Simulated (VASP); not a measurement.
# SiO2 (P4_2/mnm) in VASP: a series of runs, part 2 of 2

VASP 6.6.1. The steps go on from the part before.

### 4 Single point, PBE

File INCAR:

```
SYSTEM = SiO2
ALGO = Normal
EDIFF = 1E-6
ENCUT = 600
GGA = PE
GGA_COMPAT = .False.
ISIF = 2
ISMEAR = 0
LASPH = .True.
LCHARG = .False.
LREAL = .False.
LWAVE = .False.
NBANDS = 25
NELM = 120
PREC = Accurate
SIGMA = 0.02
```

File KPOINTS:

```
k-points
0
Gamma
  6 6 10
  0 0 0
```

File POSCAR:

```
SiO2
1.0
    4.4817725152      0.0000000000      0.0000000000
    0.0000000000      4.4817725152      0.0000000000
    0.0000000000      0.0000000000      2.5746913979
Si O
2 4
Direct
    0.0000000000      0.0000000000      0.0000000000
    0.5000000000      0.5000000000      0.5000000000
    0.6940000000      0.6940000000      0.0000000000
    0.3060000000      0.3060000000      0.0000000000
    0.8060000000      0.1940000000      0.5000000000
    0.1940000000      0.8060000000      0.5000000000
```

Potentials or basis: VASP PAW PBE potentials, release 64 (Si, O).

Run with:

```
cat potpaw_PBE.64/Si/POTCAR potpaw_PBE.64/O/POTCAR > POTCAR
mpirun -np 1 vasp_std > vasp.out
```

OUTCAR:

```text
SYSTEM = SiO2
   EDIFF = 1E-6
   ENCUT = 600
   GGA = PE
   ISIF = 2
   ISMEAR = 0
   LASPH = .True.
   LREAL = .False.
   NELM = 120
   PREC = Accurate

 ion  position               nearest neighbor table
   1  0.000  0.000  0.000-   5 1.78   6 1.78   5 1.78   6 1.78   3 1.94   4 1.94
   2  0.500  0.500  0.500-   3 1.78   4 1.78   3 1.78   4 1.78   5 1.94   6 1.94
   3  0.694  0.694  0.000-   2 1.78   2 1.78   1 1.94
   4  0.306  0.306  0.000-   2 1.78   2 1.78   1 1.94
   5  0.806  0.194  0.500-   1 1.78   1 1.78   2 1.94
   6  0.194  0.806  0.500-   1 1.78   1 1.78   2 1.94

  LATTYP: Found a simple tetragonal cell.
 ALAT       =     4.4817725152
 C/A-ratio  =     0.5744806077

  Lattice vectors:

 A1 = (   4.4817725152,   0.0000000000,   0.0000000000)
 A2 = (   0.0000000000,   4.4817725152,   0.0000000000)
 A3 = (   0.0000000000,   0.0000000000,   2.5746913979)

Analysis of symmetry for initial positions (statically):
=====================================================================
 Subroutine PRICEL returns:
[... 183 lines left out ...]

 val. band max:        6.6108782187   @ k =   0.0000   0.0000   0.0000
 cond. band min:      10.6932433186   @ k =   0.0000   0.0000   0.0000
 fundamental gap:      4.0823650999
 Fermi energy:         6.7382663288

 k-point     1 :       0.0000    0.0000    0.0000
  band No.  band energies     occupation
      1     -14.9007      2.00000
      2     -11.9783      2.00000
      3     -11.9783      2.00000
      4     -11.9579      2.00000
      5      -3.6093      2.00000
      6       0.4134      2.00000
[... 661 lines left out ...]
     24      19.9834      0.00000
     25      20.2537      0.00000

 [... further k-points ...]

------------------------ aborting loop because EDIFF is reached ----------------------------------------

  FORCE on cell =-STRESS in cart. coord.  units (eV):
  Direction    XX          YY          ZZ          XY          YZ          ZX
  --------------------------------------------------------------------------------------
  -------------------------------------------------------------------------------------
  Total       -8.3545514     -8.3545514      4.6266066     -0.0000000      0.0000000      0.0000000
  in kB     -258.8266048   -258.8266048    143.3337135     -0.0000000      0.0000000      0.0000000
  external PRESSURE =    -124.7731654 kB  Pullay stress =       0.0000000 kB

 VOLUME and BASIS-vectors are now :
 -----------------------------------------------------------------------------
  energy-cutoff  :      600.00
  volume of cell :       51.72
      direct lattice vectors                 reciprocal lattice vectors
     4.481772515  0.000000000  0.000000000     0.223126006  0.000000000  0.000000000
     0.000000000  4.481772515  0.000000000     0.000000000  0.223126006  0.000000000
     0.000000000  0.000000000  2.574691398     0.000000000  0.000000000  0.388396062

 POSITION                                       TOTAL-FORCE (eV/Angst)
 -----------------------------------------------------------------------------------
      0.00000      0.00000      0.00000         0.000000     -0.000000      0.000000
      2.24089      2.24089      1.28735         0.000000     -0.000000      0.000000
      3.11035      3.11035      0.00000        -1.070295     -1.070295     -0.000000
      1.37142      1.37142      0.00000         1.070295      1.070295      0.000000
      3.61231      0.86946      1.28735         1.070295     -1.070295     -0.000000
      0.86946      3.61231      1.28735        -1.070295      1.070295      0.000000
 -----------------------------------------------------------------------------------
    total drift:                               -0.000000      0.000000      0.000000

  FREE ENERGIE OF THE ION-ELECTRON SYSTEM (eV)
  ---------------------------------------------------
  free  energy   TOTEN  =       -45.7428338198 eV

  energy  without entropy=      -45.7428338198  energy(sigma->0) =      -45.74283382
```

OSZICAR:

```text
N       E                     dE             d eps       ncg     rms          rms(c)
DAV:   1     0.149350825848E+03    0.14935E+03   -0.18875E+04  3008   0.137E+03
DAV:   2    -0.421188914986E+02   -0.19147E+03   -0.18234E+03  3874   0.289E+02
DAV:   3    -0.501444302669E+02   -0.80255E+01   -0.79832E+01  4001   0.564E+01
DAV:   4    -0.502030357211E+02   -0.58605E-01   -0.58586E-01  3581   0.552E+00
DAV:   5    -0.502035463879E+02   -0.51067E-03   -0.51056E-03  3980   0.496E-01    0.162E+01
DAV:   6    -0.456853463931E+02    0.45182E+01   -0.12871E+01  3774   0.241E+01    0.723E+00
DAV:   7    -0.457308969352E+02   -0.45551E-01   -0.71762E-01  3739   0.482E+00    0.280E+00
DAV:   8    -0.457372042482E+02   -0.63073E-02   -0.29012E-02  3762   0.148E+00    0.105E+00
DAV:   9    -0.457426301132E+02   -0.54259E-02   -0.10306E-02  3895   0.852E-01    0.263E-01
DAV:  10    -0.457428624718E+02   -0.23236E-03   -0.81807E-04  3720   0.202E-01    0.560E-02
DAV:  11    -0.457428320932E+02    0.30379E-04   -0.13083E-04  3881   0.842E-02    0.115E-02
DAV:  12    -0.457428335054E+02   -0.14122E-05   -0.74323E-06  3735   0.186E-02    0.479E-03
DAV:  13    -0.457428338198E+02   -0.31440E-06   -0.12363E-06  2863   0.804E-03
   1 F= -.45742834E+02 E0= -.45742834E+02  d E =-.753560E-22
```

Wall time 49 s (1 thread of Intel Xeon (Emerald Rapids), shared host); peak memory 0.22 GiB.

Results:

```yaml
Free_energy: -45.7428 eV
Pressure: -12.5 GPa
Largest_force: 1.514 eV/Å
Band_gap_on_the_k_mesh: 4.08 eV
```

Forces on the atoms (eV/Å):
```
Si   0.000  0.000  0.000
Si   0.000  0.000  0.000
O   -1.070 -1.070  0.000
O    1.070  1.070  0.000
O    1.070 -1.070  0.000
O   -1.070  1.070  0.000
```

Levels at points of the mesh, in eV from the valence-band top:
```csv
k point,band 12,band 13,band 14,band 15,band 16,band 17,band 18,band 19,band 20,band 21
"(0.00, 0.00, 0.00)",-2.15,-1.77,-0.88,-0.88,0.00,4.08,8.00,8.76,8.76,10.80
"(0.50, 0.00, 0.00)",-3.06,-1.86,-1.86,-1.06,-1.06,6.76,6.76,9.81,9.81,9.96
"(0.50, 0.50, 0.00)",-2.21,-2.20,-2.20,-2.15,-2.15,6.94,6.94,10.33,10.33,10.84
"(0.00, 0.00, 0.50)",-4.26,-2.21,-2.21,-2.21,-2.21,7.58,7.58,10.77,10.77,11.24
"(0.50, 0.00, 0.50)",-3.48,-2.07,-2.07,-1.40,-1.40,7.48,7.48,8.02,8.02,11.92
"(0.50, 0.50, 0.50)",-4.20,-1.65,-1.65,-1.24,-1.24,5.74,5.74,9.88,9.88,10.92
```

Caveat: the stress differs along the axes, from -26 to 14 GPa; forces of over 1 eV/Å act on the atoms, so gaps and moduli don't describe the material at rest. A k mesh can miss the band edges.

### 5 Single point, PBE

This run uses another cell than the first one, of 8.78 Å³/atom.

File INCAR:

```
  ALGO = Normal
  EDIFF = 1E-6
  ENCUT = 600
  GGA = PE
  GGA_COMPAT = F
  ISIF = 2
  ISMEAR = 0
  LASPH = T
  LCHARG = F
  LREAL = F
  LWAVE = F
  NBANDS = 25
  NELM = 120
  PREC = Accurate
  SIGMA = 0.02
```

File KPOINTS:

```
k-points
0
Gamma
  6 6 10
```

File POSCAR:

```
SiO2
1.0
    4.4817725152      0.0000000000      0.0000000000
    0.0000000000      4.4817725152      0.0000000000
    0.0000000000      0.0000000000      2.6235842774
Si O
2 4
Direct
    0.0000000000      0.0000000000      0.0000000000
    0.5000000000      0.5000000000      0.5000000000
    0.6842034546      0.6842034546      0.0000000000
    0.3157965454      0.3157965454      0.0000000000
    0.8157965454      0.1842034546      0.5000000000
    0.1842034546      0.8157965454      0.5000000000
```

Run with:

```
cat potpaw_PBE.64/Si/POTCAR potpaw_PBE.64/O/POTCAR > POTCAR
mpirun -np 1 vasp_std > vasp.out
```

It took 53 s on 1 thread of Intel Xeon (Emerald Rapids), shared host; peak memory 0.22 GiB.

The run converged. Its results:

| Quantity | Value |
| --- | --- |
| Free energy | -45.9813 eV |
| Pressure | -10.7 GPa |
| Largest force | 0.043 eV/Å |
| Band gap on the k mesh | 4.42 eV |

Forces on the atoms (eV/Å):
```
Si   0.000  0.000  0.000
Si   0.000  0.000  0.000
O    0.030  0.030  0.000
O   -0.030 -0.030  0.000
O   -0.030  0.030  0.000
O    0.030 -0.030  0.000
```

Stress tensor (GPa, compression positive):
```
-16.30   0.00   0.00
  0.00 -16.30   0.00
  0.00   0.00   0.62
```

Levels at points of the mesh, in eV from the valence-band top:
```
           k point  band 14  band 15  band 16  band 17  band 18  band 19
(0.00, 0.00, 0.00)    -0.69    -0.69     0.00     4.42     7.31     8.81
(0.50, 0.00, 0.00)    -2.13    -1.08    -1.08     6.88     6.88     9.55
(0.50, 0.50, 0.00)    -1.92    -1.74    -1.74     6.65     6.65     9.92
(0.00, 0.00, 0.50)    -2.23    -2.00    -2.00     7.88     7.88    10.05
(0.50, 0.00, 0.50)    -1.99    -1.27    -1.27     7.94     7.94     8.12
(0.50, 0.50, 0.50)    -1.78    -1.08    -1.08     6.53     6.53     9.33
```

Caveat: the stress differs along the axes, from -16 to 1 GPa. A k mesh can miss the band edges.

### 6 Overview

| cell | k mesh | smearing | gap on the mesh (eV) | pressure (GPa) | largest force (eV/Å) |
| --- | --- | --- | --- | --- | --- |
| a = 4.482, b = 4.482, c = 2.575 Å, 6 atoms, atomic positions A | 4 × 4 × 8 | gaussian 0.1 eV | 4.08 | -12.5 | 1.51 |
| a = 4.482, b = 4.482, c = 2.624 Å, 6 atoms, atomic positions B | 6 × 6 × 8 | gaussian 0.02 eV | 4.42 | -10.7 | 0.04 |
| a = 4.482, b = 4.482, c = 2.575 Å, 6 atoms, atomic positions A | 6 × 6 × 10 | gaussian 0.02 eV | 4.08 | -12.5 | 1.51 |
| a = 4.482, b = 4.482, c = 2.624 Å, 6 atoms, atomic positions B | 6 × 6 × 10 | gaussian 0.02 eV | 4.42 | -10.7 | 0.04 |

Alike in all rows: task single point; level PBE; potentials or basis VASP PAW PBE potentials, release 64 (Si, O); no spin polarisation; cutoff (eV) 600.

Caveats: the stress differs along the axes, from -26 to 14 GPa (at least some runs); forces of over 1 eV/Å act on the atoms, so gaps and moduli don't describe the material at rest (at least some runs); the stress differs along the axes, from -16 to 1 GPa (at least some runs).

Absolute energies hang on the potentials; compare differences alone.
